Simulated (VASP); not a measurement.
Here is a VASP 6.6.1 calculation.

File INCAR:

```
  PREC = Accurate
  ENCUT = 600
  EDIFF = 1E-6
  ISMEAR = 0
  SIGMA = 0.02
  LREAL = F
  LASPH = T
  NELM = 120
  ALGO = Normal
  ISIF = 2
  LWAVE = F
  LCHARG = F
  GGA = PS
  NBANDS = 26
  ISYM = 0
  GGA_COMPAT = F
```

The input KPOINTS:

```
Automatic mesh
0
Gamma
  12 12 3
  0.5 0.5 0.5
```

Contents of POSCAR:

```
MgSe
1.0
    3.8100983674      0.0000117374      0.0000000000
   -1.9050390188      3.2996478458      0.0000000000
    0.0000000000      0.0000000000     13.1614621794
Mg Se
4 4
Direct
    0.0000000000      0.0000000000      0.0000000000
    0.3333321906      0.6666678094      0.2500000000
    0.0000000000      0.0000000000      0.5000000000
    0.6666678094      0.3333321906      0.7500000000
    0.6666662638      0.3333337362      0.1208922062
    0.6666662638      0.3333337362      0.3791077938
    0.3333337362      0.6666662638      0.6208922062
    0.3333337362      0.6666662638      0.8791077938
```

Potentials or basis: VASP PAW PBE potentials, release 64 (Mg, Se).

The run is started by

```console
$ cat potpaw_PBE.64/Mg/POTCAR potpaw_PBE.64/Se/POTCAR > POTCAR
$ mpirun -np 1 vasp_std > vasp.out
```

Problem. What does it give for the pressure?

Solution. -0.1 GPa.

Problem. Predict the band gap on the k mesh.

Solution. 1.44 eV (least direct gap 2.04 eV).

Caveat: the PAW data sets were made with another functional, which shifts forces and pressure a little; a shifted mesh leaves out Γ, where band edges can lie. A k mesh can miss the band edges.

Run time: the PBEsol single point behind this (8 atoms in its input) took 71 min on one MPI rank of Intel Xeon 8259CL. The host was shared, so the time is rough.
